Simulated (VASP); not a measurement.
# PbS (Fm-3m) in VASP: a series of runs

Aim: see how the results for PbS move with the level of theory and the settings. Levels: PBE, HSE06. Tasks: single point.

Program: VASP 6.6.1. These are calculated values, not measurements. Logs are shortened: lines on timing, memory, paths and dates and some standing lists are left out, and cuts for length are marked.

**1. The cell of the first run**

The structure is cubic, space group Fm-3m (No. 225). The conventional cell has a = 5.974 Å, b = 5.974 Å, c = 5.974 Å, α = 90.00°, β = 90.00°, γ = 90.00°. Within 3.9 Å of Pb (site symmetry m-3m) lie 6 S at 2.99 Å. S (site symmetry m-3m) has 6 Pb at 2.99 Å within 3.9 Å.

**2. Single point, PBE**

Contents of INCAR:

```
PREC     = Accurate       # precision mode
ENCUT    = 500            # plane-wave cutoff, eV
EDIFF    = 1E-6           # SCF threshold, eV
ISMEAR   = 0              # smearing method
SIGMA    = 0.01           # smearing width, eV
LREAL    = F              # projectors in reciprocal space
LASPH    = T              # aspherical terms in the spheres
NELM     = 120            # most SCF steps
ALGO     = Normal         # electronic algorithm
ISIF     = 2              # what is computed and relaxed
LWAVE    = F              # write WAVECAR
LCHARG   = T              # write CHGCAR
GGA      = PE             # functional
LELF     = T              # ELF
LVHAR    = T            
NBANDS   = 17             # bands
GGA_COMPAT= F
```

Contents of KPOINTS:

```
regular mesh
0
Gamma
  12 12 12
```

Contents of POSCAR:

```
PbS
1.0
    0.0000000000      2.9872326494      2.9872326494
    2.9872326494      0.0000000000      2.9872326494
    2.9872326494      2.9872326494      0.0000000000
Pb S
1 1
Direct
    0.0000000000      0.0000000000      0.0000000000
    0.5000000000      0.5000000000      0.5000000000
```

Potentials or basis: VASP PAW PBE potentials, release 64 (Pb_d, S).

Run with:

```console
$ cat potpaw_PBE.64/Pb_d/POTCAR potpaw_PBE.64/S/POTCAR > POTCAR
$ mpirun -np 1 vasp_std > vasp.out
```

OUTCAR:

```text
PREC = Accurate
   ENCUT = 500
   EDIFF = 1E-6
   ISMEAR = 0
   LREAL = F
   LASPH = T
   NELM = 120
   ISIF = 2
   GGA = PE

 ion  position               nearest neighbor table
   1  0.000  0.000  0.000-   2 2.99   2 2.99   2 2.99   2 2.99   2 2.99   2 2.99
   2  0.500  0.500  0.500-   1 2.99   1 2.99   1 2.99   1 2.99   1 2.99   1 2.99

  LATTYP: Found a face centered cubic cell.
 ALAT       =     5.9744652988

  Lattice vectors:

 A1 = (   0.0000000000,   2.9872326494,   2.9872326494)
 A2 = (   2.9872326494,   0.0000000000,   2.9872326494)
 A3 = (   2.9872326494,   2.9872326494,   0.0000000000)

Analysis of symmetry for initial positions (statically):
=====================================================================
 Subroutine PRICEL returns:
 Original cell was already a primitive cell.

 Routine SETGRP: Setting up the symmetry group for a
 face centered cubic supercell.

 Subroutine GETGRP returns: Found 48 space group operations
 (whereof 48 operations were pure point group operations)
 out of a pool of 48 trial point group operations.

The static configuration has the point symmetry O_h .

Analysis of symmetry for dynamics (positions and initial velocities):
=====================================================================
 Subroutine PRICEL returns:
 Original cell was already a primitive cell.

 Routine SETGRP: Setting up the symmetry group for a
 face centered cubic supercell.

 Subroutine GETGRP returns: Found 48 space group operations
 (whereof 48 operations were pure point group operations)
 out of a pool of 48 trial point group operations.

The dynamic configuration has the point symmetry O_h .

 Subroutine INISYM returns: Found 48 space group operations
 (whereof 48 operations are pure point group operations),
 and found     1 'primitive' translations

----------------------------------------------------------------------------------------

                                     Primitive cell

  volume of cell :      53.3135

  direct lattice vectors                    reciprocal lattice vectors
     0.000000000  2.987232649  2.987232649    -0.167378995  0.167378995  0.167378995
     2.987232649  0.000000000  2.987232649     0.167378995 -0.167378995  0.167378995
     2.987232649  2.987232649  0.000000000     0.167378995  0.167378995 -0.167378995

  length of vectors
[... 73 lines left out ...]
   PREC   = accura    normal or accurate (medium, high low for compatibility)
   ISTART =      0    job   : 0-new  1-cont  2-samecut
   ICHARG =      2    charge: 1-file 2-atom 10-const
   ISPIN  =      1    spin polarized calculation?
   LNONCOLLINEAR =      F non collinear calculations
   LSORBIT =      F    spin-orbit coupling
   LASPH  =      T    aspherical Exc in radial PAW
   ENCUT  =  500.0 eV  36.75 Ry    6.06 a.u.   7.70  7.70  7.70*2*pi/ulx,y,z
   NELM   =    120;   NELMIN=  2; NELMDL= -5     # of ELM steps
   EDIFF  = 0.1E-05   stopping-criterion for ELM
   LREAL  =      F    real-space projection
   EDIFFG = 0.1E-04   stopping-criterion for IOM
   NSW    =      0    number of steps for IOM
   IBRION =     -1    ionic relax: 0-MD 1-quasi-New 2-CG
   NFREE  =      0    steps in history (QN), initial steepest desc. (CG)
   ISIF   =      2    stress and relaxation
   ISYM   =      2    0-nonsym 1-usesym 2-fastsym
   POTIM  = 0.5000    time-step for ionic-motion
   TEBEG  =    0.0;   TEEND  =   0.0 temperature during run
   PSTRESS=    0.0 pullay stress
   NELECT =      20.0000    total number of electrons
   NUPDOWN=      -1.0000    fix difference up-down
   EMIN   =  10.00;   EMAX   =-10.00  energy-range for DOS
   EFERMI =   0.00;   METHOD = LEGACY
   ISMEAR =     0;   SIGMA  =   0.01  broadening in eV -4-tet -1-fermi 0-gaus
   EFERMI_NEDOS =   21; number of points for ismear=-14 and -15
   IALGO  =     38    algorithm
   IMIX   =      4    mixing-type and parameters
     AMIX     =   0.40;   BMIX     =  1.00
     AMIX_MAG =   1.60;   BMIX_MAG =  1.00
  volume/ion in A,a.u.               =      26.66       179.89
  Fermi-wavevector in a.u.,A,eV,Ry     =   1.180699  2.231197 18.967197  1.394050
  Thomas-Fermi vector in A             =   2.316986
   LORBIT       =      0    0 simple, 1 ext, 2 COOP (PROOUT), +10 PAW based schemes
   GGA     = PE    functional components
   LHFCALC =     F    Hartree Fock is set to
   AEXX    =    0.0000 exact exchange contribution
   IVDW    =     0    specifies the selected vdW correction
   LEPSILON=     F    determine dielectric tensor
   LRPA    =     F    only Hartree local field effects (RPA)
 non-spin polarized calculation
 Gauss-broadening in eV      SIGMA  =   0.01
  energy-cutoff  :      500.00
  volume of cell :       53.31
 maximum number of plane-waves:      1369
   NGX = 15   NGY = 15   NGZ = 15

 number of electron      20.0000001 magnetization

 Free energy of the ion-electron system (eV)
  ---------------------------------------------------
  ext. energy  EPLUGINS =         0.00000000
  ---------------------------------------------------
  free energy    TOTEN  =        -8.76668152 eV

  energy without entropy =       -8.76668152  energy(sigma->0) =       -8.76668152

 E-fermi :   5.6044     XC(G=0):  -9.5806

 val. band max:        5.5183023392   @ k =   0.5000   0.0000   0.0000
 cond. band min:       5.9592532084   @ k =   0.5000   0.0000   0.0000
 fundamental gap:      0.4409508692
 Fermi energy:         5.6043695313

 k-point     1 :       0.0000    0.0000    0.0000
  band No.  band energies     occupation
      1     -11.2504      2.00000
      2     -11.2504      2.00000
      3     -11.2504      2.00000
      4     -11.2334      2.00000
      5     -11.2334      2.00000
      6      -7.8631      2.00000
[... 457 lines left out ...]
      4     -11.2167      2.00000
      5     -11.2071      2.00000
      6      -6.5543      2.00000
[... 9 lines left out ...]
     16      15.1267      0.00000
     17      16.9630      0.00000

 [... further k-points ...]
[... 5 lines left out ...]
  --------------------------------------------------------------------------------------
  -------------------------------------------------------------------------------------
  Total        0.2873622      0.2873622      0.2873622      0.0000000     -0.0000000      0.0000000
  in kB        8.6358087      8.6358087      8.6358087      0.0000000     -0.0000000      0.0000000
  external PRESSURE =       8.6358087 kB  Pullay stress =       0.0000000 kB

 VOLUME and BASIS-vectors are now :
 -----------------------------------------------------------------------------
  energy-cutoff  :      500.00
  volume of cell :       53.31
      direct lattice vectors                 reciprocal lattice vectors
     0.000000000  2.987232649  2.987232649    -0.167378995  0.167378995  0.167378995
     2.987232649  0.000000000  2.987232649     0.167378995 -0.167378995  0.167378995
     2.987232649  2.987232649  0.000000000     0.167378995  0.167378995 -0.167378995

 POSITION                                       TOTAL-FORCE (eV/Angst)
 -----------------------------------------------------------------------------------
      0.00000      0.00000      0.00000        -0.000000     -0.000000     -0.000000
      2.98723      2.98723      2.98723         0.000000      0.000000      0.000000
 -----------------------------------------------------------------------------------
    total drift:                                0.000000     -0.000000     -0.000000

  FREE ENERGIE OF THE ION-ELECTRON SYSTEM (eV)
  ---------------------------------------------------
  free  energy   TOTEN  =        -8.7666815191 eV

  energy  without entropy=       -8.7666815191  energy(sigma->0) =       -8.76668152
```

stdout:

```text
POSCAR found type information on POSCAR PbS
 POSCAR found :  2 types and       2 ions
 scaLAPACK will be used
 LDA part: xc-table for (Slater+PW92), standard interpolation
 POSCAR, INCAR and KPOINTS ok, starting setup
 FFT: planning ... GRIDC
 FFT: planning ... GRID_SOFT
 FFT: planning ... GRID
 WAVECAR not read
 entering main loop
```

Wall time 53 s (1 thread of Intel Xeon (Emerald Rapids), shared host); peak memory 0.21 GiB.

Results:

```
Free energy            : -8.7667 eV
Pressure               : 0.9 GPa
Band gap on the k mesh : 0.44 eV
```

Caveat: spin-orbit coupling is left out, which moves the levels of the heavy elements.

**3. Single point, PBE**

Contents of INCAR:

```
SYSTEM = PbS
  ALGO = Normal
  EDIFF = 1E-6
  ENCUT = 500
  GGA = PE
  GGA_COMPAT = .False.
  ISIF = 2
  ISMEAR = 0
  LASPH = .True.
  LCHARG = .False.
  LREAL = .False.
  LWAVE = .False.
  NBANDS = 17
  NELM = 120
  PREC = Accurate
  SIGMA = 0.01
```

Contents of KPOINTS:

```
k-points
0
Gamma
  6 6 6
  0 0 0
```

POSCAR is that of step 2.

Potentials or basis: VASP PAW PBE potentials, release 64 (Pb_d, S).

Run with:

```console
$ cat potpaw_PBE.64/Pb_d/POTCAR potpaw_PBE.64/S/POTCAR > POTCAR
$ mpirun -np 1 vasp_std > vasp.out
```

OUTCAR:

```text
SYSTEM = PbS
   EDIFF = 1E-6
   ENCUT = 500
   GGA = PE
   ISIF = 2
   ISMEAR = 0
   LASPH = .True.
   LREAL = .False.
   NELM = 120
   PREC = Accurate

 ion  position               nearest neighbor table
   1  0.000  0.000  0.000-   2 2.99   2 2.99   2 2.99   2 2.99   2 2.99   2 2.99
   2  0.500  0.500  0.500-   1 2.99   1 2.99   1 2.99   1 2.99   1 2.99   1 2.99

  LATTYP: Found a face centered cubic cell.
 ALAT       =     5.9744652988

  Lattice vectors:

 A1 = (   0.0000000000,   2.9872326494,   2.9872326494)
 A2 = (   2.9872326494,   0.0000000000,   2.9872326494)
 A3 = (   2.9872326494,   2.9872326494,   0.0000000000)

Analysis of symmetry for initial positions (statically):
=====================================================================
 Subroutine PRICEL returns:
 Original cell was already a primitive cell.

 Routine SETGRP: Setting up the symmetry group for a
 face centered cubic supercell.

 Subroutine GETGRP returns: Found 48 space group operations
 (whereof 48 operations were pure point group operations)
 out of a pool of 48 trial point group operations.

The static configuration has the point symmetry O_h .

Analysis of symmetry for dynamics (positions and initial velocities):
=====================================================================
 Subroutine PRICEL returns:
 Original cell was already a primitive cell.

 Routine SETGRP: Setting up the symmetry group for a
 face centered cubic supercell.

 Subroutine GETGRP returns: Found 48 space group operations
 (whereof 48 operations were pure point group operations)
 out of a pool of 48 trial point group operations.

The dynamic configuration has the point symmetry O_h .

 Subroutine INISYM returns: Found 48 space group operations
 (whereof 48 operations are pure point group operations),
 and found     1 'primitive' translations

----------------------------------------------------------------------------------------

                                     Primitive cell
[... 100 lines left out ...]
   IMIX   =      4    mixing-type and parameters
     AMIX     =   0.40;   BMIX     =  1.00
     AMIX_MAG =   1.60;   BMIX_MAG =  1.00
  volume/ion in A,a.u.               =      26.66       179.89
  Fermi-wavevector in a.u.,A,eV,Ry     =   1.180699  2.231197 18.967197  1.394050
  Thomas-Fermi vector in A             =   2.316986
   LORBIT       =      0    0 simple, 1 ext, 2 COOP (PROOUT), +10 PAW based schemes
   GGA     = PE    functional components
   LHFCALC =     F    Hartree Fock is set to
   AEXX    =    0.0000 exact exchange contribution
   IVDW    =     0    specifies the selected vdW correction
   LEPSILON=     F    determine dielectric tensor
   LRPA    =     F    only Hartree local field effects (RPA)
 non-spin polarized calculation
 Gauss-broadening in eV      SIGMA  =   0.01
  energy-cutoff  :      500.00
  volume of cell :       53.31
 maximum number of plane-waves:      1363
   NGX = 15   NGY = 15   NGZ = 15

 number of electron      20.0000001 magnetization

 Free energy of the ion-electron system (eV)
  ---------------------------------------------------
  ext. energy  EPLUGINS =         0.00000000
  ---------------------------------------------------
  free energy    TOTEN  =        -8.76856641 eV

  energy without entropy =       -8.76856641  energy(sigma->0) =       -8.76856641

 E-fermi :   5.6159     XC(G=0):  -9.5816

 val. band max:        5.5158209316   @ k =   0.5000   0.0000   0.0000
 cond. band min:       5.9582125589   @ k =   0.5000   0.0000   0.0000
 fundamental gap:      0.4423916272
 Fermi energy:         5.6159196875

 k-point     1 :       0.0000    0.0000    0.0000
  band No.  band energies     occupation
      1     -11.2495      2.00000
      2     -11.2495      2.00000
      3     -11.2495      2.00000
      4     -11.2326      2.00000
      5     -11.2326      2.00000
      6      -7.8659      2.00000
[... 297 lines left out ...]
      4     -11.2141      2.00000
      5     -11.1935      2.00000
      6      -6.2537      2.00000
[... 9 lines left out ...]
     16      17.3188      0.00000
     17      17.8366      0.00000

------------------------ aborting loop because EDIFF is reached ----------------------------------------

  FORCE on cell =-STRESS in cart. coord.  units (eV):
  Direction    XX          YY          ZZ          XY          YZ          ZX
  --------------------------------------------------------------------------------------
  -------------------------------------------------------------------------------------
  Total        0.2783948      0.2783948      0.2783948      0.0000000      0.0000000      0.0000000
  in kB        8.3663230      8.3663230      8.3663230      0.0000000      0.0000000      0.0000000
  external PRESSURE =       8.3663230 kB  Pullay stress =       0.0000000 kB

 VOLUME and BASIS-vectors are now :
 -----------------------------------------------------------------------------
  energy-cutoff  :      500.00
  volume of cell :       53.31
      direct lattice vectors                 reciprocal lattice vectors
     0.000000000  2.987232649  2.987232649    -0.167378995  0.167378995  0.167378995
     2.987232649  0.000000000  2.987232649     0.167378995 -0.167378995  0.167378995
     2.987232649  2.987232649  0.000000000     0.167378995  0.167378995 -0.167378995

 POSITION                                       TOTAL-FORCE (eV/Angst)
 -----------------------------------------------------------------------------------
      0.00000      0.00000      0.00000         0.000000      0.000000      0.000000
      2.98723      2.98723      2.98723         0.000000     -0.000000     -0.000000
 -----------------------------------------------------------------------------------
    total drift:                                0.000000     -0.000000     -0.000000

  FREE ENERGIE OF THE ION-ELECTRON SYSTEM (eV)
  ---------------------------------------------------
  free  energy   TOTEN  =        -8.7685664120 eV

  energy  without entropy=       -8.7685664120  energy(sigma->0) =       -8.76856641
```

Wall time 7.8 s (1 thread of Intel Xeon 8481C, shared host); peak memory 0.17 GiB.

Results:

| Item | Value |
| --- | --- |
| Free energy | -8.7686 eV |
| Pressure | 0.8 GPa |
| Band gap on the k mesh | 0.44 eV |

Levels at points of the mesh, in eV from the valence-band top:
```csv
k point,band 7,band 8,band 9,band 10,band 11,band 12,band 13,band 14
"(0.00, 0.00, 0.00)",-6.05,-2.04,-2.04,-2.04,5.17,5.17,5.17,6.81
"(0.50, 0.00, 0.00)",-8.70,-1.67,-1.67,0.00,0.44,2.03,2.03,8.66
"(0.50, 0.50, 0.00)",-7.15,-4.99,-3.28,-3.28,3.98,5.53,5.62,5.62
```

Caveat: spin-orbit coupling is left out, which moves the levels of the heavy elements. A k mesh can miss the band edges.

**4. Single point, HSE06**

POSCAR is that of step 3.

Contents of INCAR.step1:

```
PREC = Accurate ; ENCUT = 400
EDIFF = 1E-5 ; ISMEAR = 0
SIGMA = 0.01 ; LREAL = False
LASPH = True ; NELM = 120
ALGO = Normal ; ISIF = 2
LWAVE = True ; LCHARG = False
NBANDS = 17 ; GGA = PE
GGA_COMPAT = False
```

Contents of INCAR.step2:

```
PREC = Accurate ; ENCUT = 400
EDIFF = 1E-6 ; ISMEAR = 0
SIGMA = 0.01 ; LREAL = False
LASPH = True ; NELM = 120
ALGO = Normal ; ISIF = 2
LWAVE = False ; LCHARG = False
GGA = PE ; LHFCALC = True
HFSCREEN = 0.2079 ; PRECFOCK = Normal
NBANDS = 17 ; ISTART = 1
GGA_COMPAT = False
```

Contents of KPOINTS:

```
Automatic mesh
0
Gamma
  4 4 4
```

Run with:

```console
$ cat potpaw_PBE.64/Pb_d/POTCAR potpaw_PBE.64/S/POTCAR > POTCAR
$ cp INCAR.step1 INCAR
$ mpirun -np 1 vasp_std > vasp.out
$ cp INCAR.step2 INCAR
$ mpirun -np 1 vasp_std > vasp.out
```

It took 4.6 min on 1 thread of Intel Xeon 8481C, shared host; peak memory 0.28 GiB.

Results (log left out):

* Free energy: -10.3936 eV
* Pressure: -0.1 GPa
* Band gap on the k mesh: 0.89 eV

Levels at points of the mesh, in eV from the valence-band top:
```csv
k point,band 8,band 9,band 10,band 11,band 12,band 13
"(0.00, 0.00, 0.00)",-2.40,-2.40,-2.40,6.00,6.00,6.00
"(0.50, 0.00, 0.00)",-2.02,-2.02,0.00,0.89,2.56,2.56
"(0.50, 0.50, 0.00)",-5.63,-3.75,-3.75,4.49,6.43,6.52
```

Caveat: the k points lie up to 0.46 Å⁻¹ apart; the PAW data sets were made with another functional, which shifts forces and pressure a little; spin-orbit coupling is left out, which moves the levels of the heavy elements. A k mesh can miss the band edges.

**5. Overview**

| level | k mesh | cutoff (eV) | grid for exact exchange (PRECFOCK) | share of exact exchange | screening parameter | gap on the mesh (eV) | pressure (GPa) |
| --- | --- | --- | --- | --- | --- | --- | --- |
| PBE | 12 × 12 × 12 | 500 | - | - | - | 0.44 | 0.9 |
| PBE | 6 × 6 × 6 | 500 | - | - | - | 0.44 | 0.8 |
| HSE06 | 4 × 4 × 4 | 400 | Normal | 0.25 | 0.2079 1/Å | 0.89 | -0.1 |

Alike in all rows: task single point; potentials or basis VASP PAW PBE potentials, release 64 (Pb_d, S); no spin polarisation; cell as given; smearing gaussian 0.01 eV.

Caveats: some runs use coarse meshes; spin-orbit coupling is left out, which moves the levels of the heavy elements; the PAW data sets were made with another functional, which shifts forces and pressure a little (at least some runs).

Absolute energies hang on the potentials; compare differences alone.
